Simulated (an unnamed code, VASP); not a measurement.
**Mg5O: VASP beside the unnamed code**

```
Mg O
1.0
     4.58530    0.00000    0.00000
    -2.29265    3.97099    0.00000
     0.00000    0.00000    5.60163
Mg O
5 1
Direct
  0.60440 0.00000 0.50000
  0.00000 0.60440 0.50000
  0.39560 0.39560 0.50000
  0.00000 0.00000 0.74723
  0.00000 0.00000 0.25277
  0.00000 0.00000 0.00000
```

Alike in both runs: task relaxation of cell and atoms; functional PBE; k mesh 6 × 6 × 4; occupations gaussian, width 0.1 eV; no spin polarisation.

```csv
,VASP,unnamed code
version,VASP 6.6.1,unnamed code
potentials or method,"VASP PAW PBE potentials, release 64 (Mg, O), cutoff 600 eV","scalar-relativistic, plane waves, PAW"
valence electrons in the cell,16,56
```

```csv
,VASP,unnamed code,unnamed code less VASP
"gap on the k mesh at the Fermi level, each at its own relaxed structure (eV)",none,none,-
relaxed volume (Å³/atom),32.77,33.48,+0.708
relaxed cell length with the largest relative difference (Å),5.838,5.900,+0.0628
```

A gap of «none» marks a metal or a gap that the smearing closes. VASP's potentials hold 16 valence electrons a cell and the unnamed code's 56, so a difference there can come from the potentials and not from the codes.

Noted on VASP's run: the volume moved by over 15 %.

Cost of the runs:

- unnamed code: 93 s of wall time on 1 thread of an Intel Xeon Platinum 8259CL (Skylake/Cascade Lake), started by `dft run input.yaml --threads 1 --pin off --max-ram 2560MiB --backend cpu --events-out ev --progress --plain --runs-dir out`.

Each run was timed once on a host shared with other jobs, which can slow it. The unnamed code's time covers its whole relaxation, of 12 steps. The unnamed code was a development build. These times show the scale of the cost.
